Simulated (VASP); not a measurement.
# WS2 (R3m) in VASP: notebook

WS2 is run at these levels: PBE+D4, r2SCAN+rVV10, PBE, LDA, r2SCAN; tasks: single point, relaxation of cell and atoms.

Program: VASP 6.6.1. These are calculated values, not measurements. Logs are shortened: lines on timing, memory, paths and dates and some standing lists are left out, and cuts for length are marked.

### Step 1. The cell of the first run

Symmetry: R3m, No. 160, trigonal system. The conventional cell has a = 3.159 Å, b = 3.159 Å, c = 18.214 Å, α = 90.00°, β = 90.00°, γ = 120.00°. W (site symmetry 3m) has 6 S at 2.41 Å and 6 W at 3.16 Å within 3.2 Å. Within 3.2 Å of S (site symmetry 3m) lie 3 W at 2.41 Å and 7 S at 3.15 to 3.16 Å. S (site symmetry 3m) has 3 W at 2.41 Å and 7 S at 3.15 to 3.16 Å within 3.2 Å.

### Step 2. Single point, PBE+D4

INCAR reads:

```
  PREC = Accurate
  ENCUT = 520
  EDIFF = 1E-6
  ISMEAR = -1
  SIGMA = 0.02
  LREAL = False
  LASPH = True
  NELM = 80
  ALGO = Normal
  ISIF = 2
  LWAVE = False
  LCHARG = False
  GGA = PE
  IVDW = 13
  NBANDS = 20
```

KPOINTS reads:

```
Automatic mesh
0
Gamma
  8 8 8
```

POSCAR reads:

```
WS2
1.0
    1.5794575507      0.9119002420      6.0714183555
   -1.5794575507      0.9119002420      6.0714183555
    0.0000000000     -1.8238004841      6.0714183555
W S
1 2
Direct
   -0.0000219332     -0.0000219332     -0.0000219332
    0.4197001336      0.4197001336      0.4197001336
    0.2469884663      0.2469884663      0.2469884663
```

Potentials or basis: VASP PAW PBE potentials, release 64 (W_sv, S).

The run is started by

```console
$ cat potpaw_PBE.64/W_sv/POTCAR potpaw_PBE.64/S/POTCAR > POTCAR
$ mpirun -np 1 vasp_std > vasp.out
```

OUTCAR:

```text
PREC = Accurate
   ENCUT = 520
   EDIFF = 1E-6
   ISMEAR = -1
   LREAL = False
   LASPH = True
   NELM = 80
   ISIF = 2
   GGA = PE
   IVDW = 13

 ion  position               nearest neighbor table
   1  1.000  1.000  1.000-   3 2.41   3 2.41   3 2.41   2 2.41   2 2.41   2 2.41
   2  0.420  0.420  0.420-   1 2.41   1 2.41   1 2.41
   3  0.247  0.247  0.247-   1 2.41   1 2.41   1 2.41

  LATTYP: Found a trigonal (rhomboedric) cell.
 ALAT       =     6.3394297104
 COS(alpha) =     0.8758503411

  Lattice vectors:

 A1 = (   1.5794575507,   0.9119002420,   6.0714183555)
 A2 = (  -1.5794575507,   0.9119002420,   6.0714183555)
 A3 = (   0.0000000000,  -1.8238004841,   6.0714183555)

Analysis of symmetry for initial positions (statically):
=====================================================================
 Subroutine PRICEL returns:
 Original cell was already a primitive cell.

 Routine SETGRP: Setting up the symmetry group for a
 trigonal (rhombohedral) supercell.

 Subroutine GETGRP returns: Found  6 space group operations
 (whereof  6 operations were pure point group operations)
 out of a pool of 12 trial point group operations.

The static configuration has the point symmetry C_3v.

Analysis of symmetry for dynamics (positions and initial velocities):
=====================================================================
 Subroutine PRICEL returns:
 Original cell was already a primitive cell.

 Routine SETGRP: Setting up the symmetry group for a
 trigonal (rhombohedral) supercell.

 Subroutine GETGRP returns: Found  6 space group operations
 (whereof  6 operations were pure point group operations)
 out of a pool of 12 trial point group operations.

The dynamic configuration has the point symmetry C_3v.

 Subroutine INISYM returns: Found  6 space group operations
 (whereof  6 operations are pure point group operations),
 and found     1 'primitive' translations

----------------------------------------------------------------------------------------

                                     Primitive cell

  volume of cell :      52.4683

  direct lattice vectors                    reciprocal lattice vectors
     1.579457551  0.911900242  6.071418355     0.316564380  0.182768530  0.054902053
    -1.579457551  0.911900242  6.071418355    -0.316564380  0.182768530  0.054902053
     0.000000000 -1.823800484  6.071418355     0.000000000 -0.365537060  0.054902053

  length of vectors
     6.339429710  6.339429710  6.339429710     0.369637089  0.369637089  0.369637089

  position of ions in fractional coordinates (direct lattice)
     0.999978067  0.999978067  0.999978067
     0.419700134  0.419700134  0.419700134
     0.246988466  0.246988466  0.246988466

  ion indices of the primitive-cell ions
   primitive index   ion index
                 1           1
                 2           2
                 3           3

----------------------------------------------------------------------------------------

 KPOINTS: Automatic mesh

Automatic generation of k-mesh.
 Grid dimensions read from file:
 generate k-points for:    8    8    8

 Generating k-lattice:

  Cartesian coordinates                     Fractional coordinates (reciprocal lattice)
     0.039570547  0.022846066  0.006862757     0.125000000  0.000000000  0.000000000
    -0.039570547  0.022846066  0.006862757     0.000000000  0.125000000  0.000000000
     0.000000000 -0.045692132  0.006862757     0.000000000  0.000000000  0.125000000

  Length of vectors
     0.046204636  0.046204636  0.046204636

  Shift w.r.t. Gamma in fractional coordinates (k-lattice)
     0.000000000  0.000000000  0.000000000

 Subroutine IBZKPT returns following result:
 ===========================================

 Found     65 irreducible k-points:

 Following reciprocal coordinates:
            Coordinates               Weight
  0.000000  0.000000  0.000000      1.000000
  0.125000  0.000000 -0.000000      6.000000
  0.250000  0.000000 -0.000000      6.000000
  0.375000  0.000000  0.000000      6.000000
  0.500000  0.000000 -0.000000      3.000000
  0.125000  0.125000 -0.000000      6.000000
[... 16 lines left out ...]
  0.250000  0.125000  0.125000      6.000000
  0.375000  0.125000  0.125000      6.000000
 [... further k-points ...]
   k-points           NKPTS =     65   k-points in BZ     NKDIM =     65   number of bands    NBANDS=     20
   number of dos      NEDOS =    301   number of ions     NIONS =      3
   total plane-waves  NPLWV = 110592
   dimension x,y,z NGX =    48 NGY =   48 NGZ =   48
   dimension x,y,z NGXF=    96 NGYF=   96 NGZF=   96
   ions per type =               1   2
   NGX,Y,Z   is equivalent  to a cutoff of  12.59, 12.59, 12.59 a.u.
   NGXF,Y,Z  is equivalent  to a cutoff of  25.18, 25.18, 25.18 a.u.
 SYSTEM =  unknown system
   PREC   = accura    normal or accurate (medium, high low for compatibility)
   ISTART =      0    job   : 0-new  1-cont  2-samecut
   ICHARG =      2    charge: 1-file 2-atom 10-const
   ISPIN  =      1    spin polarized calculation?
   LNONCOLLINEAR =      F non collinear calculations
   LSORBIT =      F    spin-orbit coupling
   LASPH  =      T    aspherical Exc in radial PAW
   ENCUT  =  520.0 eV  38.22 Ry    6.18 a.u.  11.79 11.79 11.79*2*pi/ulx,y,z
   NELM   =     80;   NELMIN=  2; NELMDL= -5     # of ELM steps
   EDIFF  = 0.1E-05   stopping-criterion for ELM
   LREAL  =      F    real-space projection
   EDIFFG = 0.1E-04   stopping-criterion for IOM
   NSW    =      0    number of steps for IOM
   IBRION =     -1    ionic relax: 0-MD 1-quasi-New 2-CG
   NFREE  =      0    steps in history (QN), initial steepest desc. (CG)
   ISIF   =      2    stress and relaxation
   ISYM   =      2    0-nonsym 1-usesym 2-fastsym
   POTIM  = 0.5000    time-step for ionic-motion
   TEBEG  =    0.0;   TEEND  =   0.0 temperature during run
   PSTRESS=    0.0 pullay stress
   NELECT =      26.0000    total number of electrons
   NUPDOWN=      -1.0000    fix difference up-down
   EMIN   =  10.00;   EMAX   =-10.00  energy-range for DOS
   EFERMI =   0.00;   METHOD = LEGACY
   ISMEAR =    -1;   SIGMA  =   0.02  broadening in eV -4-tet -1-fermi 0-gaus
   EFERMI_NEDOS =   21; number of points for ismear=-14 and -15
   IALGO  =     38    algorithm
   IMIX   =      4    mixing-type and parameters
     AMIX     =   0.40;   BMIX     =  1.00
     AMIX_MAG =   1.60;   BMIX_MAG =  1.00
  volume/ion in A,a.u.               =      17.49       118.02
  Fermi-wavevector in a.u.,A,eV,Ry     =   1.295489  2.448119 22.834544  1.678292
  Thomas-Fermi vector in A             =   2.427005
   LORBIT       =      0    0 simple, 1 ext, 2 COOP (PROOUT), +10 PAW based schemes
   GGA     = PE    functional components
   LHFCALC =     F    Hartree Fock is set to
   AEXX    =    0.0000 exact exchange contribution
   IVDW    =    13    specifies the selected vdW correction
   LEPSILON=     F    determine dielectric tensor
   LRPA    =     F    only Hartree local field effects (RPA)
 non-spin polarized calculation
  energy-cutoff  :      520.00
  volume of cell :       52.47
 maximum number of plane-waves:      1432
   NGX = 23   NGY = 23   NGZ = 23

 number of electron      25.9999998 magnetization

 Free energy of the ion-electron system (eV)
  ---------------------------------------------------
  ext. energy  EPLUGINS =         0.00000000
  ---------------------------------------------------
  free energy    TOTEN  =       -23.59698560 eV

  energy without entropy =      -23.59698560  energy(sigma->0) =      -23.59698560

 E-fermi :   8.1613     XC(G=0): -11.0584

 val. band max:        7.7241885883   @ k =   0.5000   0.5000   0.5000
 cond. band min:       8.8304201439   @ k =  -0.2500   0.1250   0.0000
 fundamental gap:      1.1062315556
 Fermi energy:         8.1612983564

 k-point     1 :       0.0000    0.0000    0.0000
  band No.  band energies     occupation
      1     -66.9621      2.00000
      2     -31.2185      2.00000
      3     -31.0425      2.00000
      4     -31.0425      2.00000
      5      -7.9797      2.00000
      6      -5.9497      2.00000
[... 12 lines left out ...]
     19      15.4507      0.00000
     20      16.4952      0.00000

 k-point     2 :       0.1250    0.0000   -0.0000
  band No.  band energies     occupation
      1     -66.9594      2.00000
      2     -31.2088      2.00000
      3     -31.0963      2.00000
      4     -31.0550      2.00000
      5      -7.7151      2.00000
      6      -5.8758      2.00000
[... 12 lines left out ...]
     19      16.1794      0.00000
     20      16.5439      0.00000

 k-point     3 :       0.2500    0.0000   -0.0000
  band No.  band energies     occupation
      1     -66.9528      2.00000
      2     -31.2241      2.00000
      3     -31.1853      2.00000
      4     -31.0850      2.00000
      5      -7.0076      2.00000
      6      -5.6789      2.00000
[... 12 lines left out ...]
     19      15.8706      0.00000
     20      16.4937      0.00000

 k-point     4 :       0.3750    0.0000    0.0000
  band No.  band energies     occupation
      1     -66.9463      2.00000
      2     -31.3491      2.00000
      3     -31.1617      2.00000
      4     -31.1148      2.00000
      5      -6.1436      2.00000
      6      -5.4514      2.00000
[... 12 lines left out ...]
     19      14.6776      0.00000
     20      15.1910      0.00000

 k-point     5 :       0.5000    0.0000   -0.0000
  band No.  band energies     occupation
      1     -66.9435      2.00000
      2     -31.4002      2.00000
      3     -31.1519      2.00000
      4     -31.1271      2.00000
      5      -5.6985      2.00000
      6      -5.3523      2.00000
[... 12 lines left out ...]
     19      14.2029      0.00000
     20      14.9031      0.00000
[... 353 lines left out ...]
      6      -5.4862      2.00000
[... 12 lines left out ...]
     19      14.5751      0.00000
     20      15.8798      0.00000

 k-point    22 :       0.1250    0.1250    0.1250
  band No.  band energies     occupation
      1     -66.9621      2.00000
      2     -31.2185      2.00000
      3     -31.0425      2.00000
      4     -31.0425      2.00000
      5      -7.9465      2.00000
      6      -6.0217      2.00000
[... 12 lines left out ...]
     19      15.5264      0.00000
     20      16.6401      0.00000

 k-point    23 :       0.2500    0.1250    0.1250
  band No.  band energies     occupation
      1     -66.9594      2.00000
      2     -31.2088      2.00000
      3     -31.0963      2.00000
      4     -31.0550      2.00000
      5      -7.6620      2.00000
      6      -5.9809      2.00000
[... 12 lines left out ...]
     19      16.3063      0.00000
     20      16.5451      0.00000

 k-point    24 :       0.3750    0.1250    0.1250
  band No.  band energies     occupation
      1     -66.9528      2.00000
      2     -31.2241      2.00000
      3     -31.1853      2.00000
      4     -31.0850      2.00000
      5      -6.9429      2.00000
      6      -5.7821      2.00000
[... 12 lines left out ...]
     19      16.0654      0.00000
     20      16.3636      0.00000

 [... further k-points ...]

------------------------ aborting loop because EDIFF is reached ----------------------------------------

  DFT-D4 for vdW energy calculation

  Edisp (eV):   -1.34642

  FORCE on cell =-STRESS in cart. coord.  units (eV):
  Direction    XX          YY          ZZ          XY          YZ          ZX
  --------------------------------------------------------------------------------------
  -------------------------------------------------------------------------------------
  Total      -0.01387    -0.01387    -0.01299     0.00000     0.00000    -0.00000
  in kB      -0.42363    -0.42363    -0.39663     0.00000     0.00000    -0.00000
  external pressure =       -0.41 kB  Pullay stress =        0.00 kB

 VOLUME and BASIS-vectors are now :
 -----------------------------------------------------------------------------
  energy-cutoff  :      520.00
  volume of cell :       52.47
      direct lattice vectors                 reciprocal lattice vectors
     1.579457551  0.911900242  6.071418355     0.316564380  0.182768530  0.054902053
    -1.579457551  0.911900242  6.071418355    -0.316564380  0.182768530  0.054902053
     0.000000000 -1.823800484  6.071418355     0.000000000 -0.365537060  0.054902053

 POSITION                                       TOTAL-FORCE (eV/Angst)
 -----------------------------------------------------------------------------------
      0.00000     -0.00000     18.21386         0.000000      0.000000     -0.000555
      0.00000     -0.00000      7.64453         0.000000     -0.000000      0.005162
      0.00000     -0.00000      4.49871         0.000000      0.000000     -0.004607
 -----------------------------------------------------------------------------------
    total drift:                                0.000000     -0.000000      0.000134

  FREE ENERGIE OF THE ION-ELECTRON SYSTEM (eV)
  ---------------------------------------------------
  free  energy   TOTEN  =       -24.9434033822 eV

  energy  without entropy=      -24.9434033822  energy(sigma->0) =      -24.94340338
```

Wall time 87 s (1 thread of Intel Xeon 6975P-C (Granite Rapids), shared host); peak memory 0.34 GiB.

What came out:

```
Free energy                : -24.9434 eV
Pressure                   : 0.0 GPa
Largest force              : 0.005 eV/Å
Band gap on the k mesh     : 1.11 eV (least direct gap 2.24 eV)
Dispersion energy per atom : -0.449 eV
```

Forces in eV/Å, atoms in the order of the input:
```
W    0.000  0.000 -0.001
S    0.000  0.000  0.005
S    0.000  0.000 -0.005
```

Caveat: spin-orbit coupling is left out, which moves the levels of the heavy elements.

### Step 3. Single point, r2SCAN+rVV10

This run uses another cell than the first one, of 18.11 Å³/atom.

POSCAR reads:

```
WS2
1.0
    1.5858866962      0.9156121110      6.2374692460
   -1.5858866962      0.9156121110      6.2374692460
    0.0000000000     -1.8312242219      6.2374692460
W S
1 2
Direct
   -0.0000115687     -0.0000115687     -0.0000115687
    0.4167981751      0.4167981751      0.4167981751
    0.2498800602      0.2498800602      0.2498800602
```

INCAR.step1 reads:

```
  PREC = Accurate
  ENCUT = 520
  ISMEAR = -1
  SIGMA = 0.02
  LREAL = F
  LASPH = T
  NELM = 100
  NBANDS = 20
  GGA = PE
  ALGO = Normal
  EDIFF = 1E-4
  LWAVE = T
  LCHARG = F
```

INCAR.step2 reads:

```
  PREC = Accurate
  ENCUT = 520
  EDIFF = 1E-7
  ISMEAR = -1
  SIGMA = 0.02
  LREAL = F
  LASPH = T
  NELM = 100
  ALGO = Normal
  ISIF = 2
  LWAVE = F
  LCHARG = T
  METAGGA = R2SCAN
  LMIXTAU = T
  LUSE_VDW = T
  IVDW_NL = 2
  BPARAM = 11.95
  CPARAM = 0.0093
  LELF = T
  LVHAR = T
  NBANDS = 20
  ISTART = 1
```

KPOINTS is that of step 2.

Potentials or basis: VASP PAW PBE potentials, release 64 (W_sv, S).

The run is started by

```console
$ cat potpaw_PBE.64/W_sv/POTCAR potpaw_PBE.64/S/POTCAR > POTCAR
$ cp INCAR.step1 INCAR
$ mpirun -np 1 vasp_std > vasp.out
$ cp INCAR.step2 INCAR
$ mpirun -np 1 vasp_std > vasp.out
```

Run time: 6.8 min. Hardware: 1 thread of Intel Xeon 6975P-C (Granite Rapids), shared host; peak memory 0.77 GiB.

It converged, with:

- Free energy: -69.5917 eV
- Pressure: 0.4 GPa
- Largest force: 0.041 eV/Å
- Band gap on the k mesh: 1.33 eV (least direct gap 2.40 eV)

Forces on the atoms (eV/Å):
```
W    0.000  0.000 -0.001
S    0.000  0.000  0.041
S    0.000  0.000 -0.040
```

Stress tensor (GPa, compression positive):
```
0.46 0.00 0.00
0.00 0.46 0.00
0.00 0.00 0.31
```

Levels at points of the mesh, in eV from the valence-band top:
| k point | band 9 | band 10 | band 11 | band 12 | band 13 | band 14 | band 15 | band 16 | band 17 | band 18 |
| --- | --- | --- | --- | --- | --- | --- | --- | --- | --- | --- |
| (0.00, 0.00, 0.00) | -3.72 | -2.45 | -2.45 | -1.73 | -1.19 | 2.37 | 2.37 | 2.63 | 2.63 | 5.14 |
| (0.50, 0.00, 0.00) | -5.50 | -4.35 | -2.72 | -2.01 | -1.77 | 2.39 | 2.72 | 3.90 | 4.10 | 4.73 |
| (0.50, 0.50, 0.00) | -5.20 | -4.28 | -3.28 | -2.18 | -1.62 | 2.35 | 2.86 | 3.47 | 4.55 | 5.29 |
| (0.50, 0.50, 0.50) | -3.74 | -3.74 | -2.42 | -2.42 | 0.00 | 2.44 | 2.44 | 2.51 | 2.51 | 5.35 |

Caveat: the PAW data sets were made with another functional, which shifts forces and pressure a little; spin-orbit coupling is left out, which moves the levels of the heavy elements. A k mesh can miss the band edges.

### Step 4. Single point, PBE

This run uses another cell than the first one, of 18.11 Å³/atom.

INCAR reads:

```
SYSTEM = WS2
  ALGO = Normal
  EDIFF = 1E-6
  ENCUT = 520
  GGA = PE
  ISIF = 2
  ISMEAR = -1
  LASPH = .TRUE.
  LCHARG = .FALSE.
  LREAL = .FALSE.
  LWAVE = .FALSE.
  NBANDS = 20
  NELM = 100
  PREC = Accurate
  SIGMA = 0.02
```

KPOINTS reads:

```
k-points
0
G
  10 10 10
  0 0 0
```

POSCAR is that of step 3.

The run is started by

```console
$ cat potpaw_PBE.64/W_sv/POTCAR potpaw_PBE.64/S/POTCAR > POTCAR
$ mpirun -np 1 vasp_std > vasp.out
```

Run time: 2.4 min. Hardware: 1 thread of Intel Xeon 6975P-C (Granite Rapids), shared host; peak memory 0.38 GiB.

The run converged. Its results:

- Free energy: -23.6326 eV
- Pressure: 3.2 GPa
- Largest force: 0.197 eV/Å
- Band gap on the k mesh: 1.14 eV (least direct gap 2.19 eV)

Forces on the atoms (eV/Å):
```
W    0.000  0.000  0.002
S    0.000  0.000  0.195
S    0.000  0.000 -0.197
```

Stress tensor (GPa, compression positive):
```
2.78 0.00 0.00
0.00 2.78 0.00
0.00 0.00 4.12
```

Levels at points of the mesh, in eV from the valence-band top:
```tsv
k point	band 11	band 12	band 13	band 14	band 15	band 16
(0.00, 0.00, 0.00)	-2.30	-1.59	-1.13	2.22	2.22	2.50
(0.50, 0.00, 0.00)	-2.56	-1.85	-1.67	2.28	2.61	3.63
(0.50, 0.50, 0.00)	-3.09	-2.01	-1.52	2.24	2.74	3.23
(0.50, 0.50, 0.50)	-2.27	-2.27	0.00	2.30	2.30	2.38
```

Caveat: the cell stands under pressure; spin-orbit coupling is left out, which moves the levels of the heavy elements. A k mesh can miss the band edges.

### Step 5. Single point, LDA

This run uses another cell than the first one, of 18.11 Å³/atom.

INCAR reads:

```
SYSTEM = WS2
  ALGO = Normal
  EDIFF = 1E-7
  ENCUT = 520
  ISIF = 2
  ISMEAR = 0
  LASPH = .TRUE.
  LCHARG = .FALSE.
  LREAL = .FALSE.
  LWAVE = .FALSE.
  NBANDS = 20
  NELM = 80
  PREC = Accurate
  SIGMA = 0.01
```

KPOINTS is that of step 4.

POSCAR is that of step 4.

Potentials or basis: VASP PAW LDA potentials, release 64 (W_sv, S).

The run is started by

```console
$ cat potpaw_LDA.64/W_sv/POTCAR potpaw_LDA.64/S/POTCAR > POTCAR
$ mpirun -np 1 vasp_std > vasp.out
```

Run time: 2 min. Hardware: 1 thread of Intel Xeon 6975P-C (Granite Rapids), shared host; peak memory 0.33 GiB.

Results (log left out):

```
Free energy            : -26.2332 eV
Pressure               : -4.4 GPa
Largest force          : 0.251 eV/Å
Band gap on the k mesh : 1.06 eV (least direct gap 2.18 eV)
```

Forces in eV/Å, atoms in the order of the input:
```
W    0.000  0.000  0.001
S    0.000  0.000 -0.251
S    0.000  0.000  0.249
```

Stress tensor (GPa, compression positive):
```
-4.83  0.00  0.00
 0.00 -4.83  0.00
 0.00  0.00 -3.44
```

Levels at points of the mesh, in eV from the valence-band top:
```tsv
k point	band 9	band 10	band 11	band 12	band 13	band 14	band 15	band 16	band 17	band 18
(0.00, 0.00, 0.00)	-3.53	-2.30	-2.30	-1.54	-1.20	2.20	2.20	2.50	2.50	4.58
(0.50, 0.00, 0.00)	-5.24	-4.13	-2.51	-1.80	-1.66	2.21	2.53	3.55	3.88	4.34
(0.50, 0.50, 0.00)	-4.95	-4.06	-3.07	-1.97	-1.50	2.18	2.67	3.13	4.32	4.88
(0.50, 0.50, 0.50)	-3.55	-3.55	-2.27	-2.27	0.00	2.28	2.28	2.38	2.38	4.84
```

Caveat: the cell stands under tension; spin-orbit coupling is left out, which moves the levels of the heavy elements. A k mesh can miss the band edges.

(Part 1 of 2 ends here.)
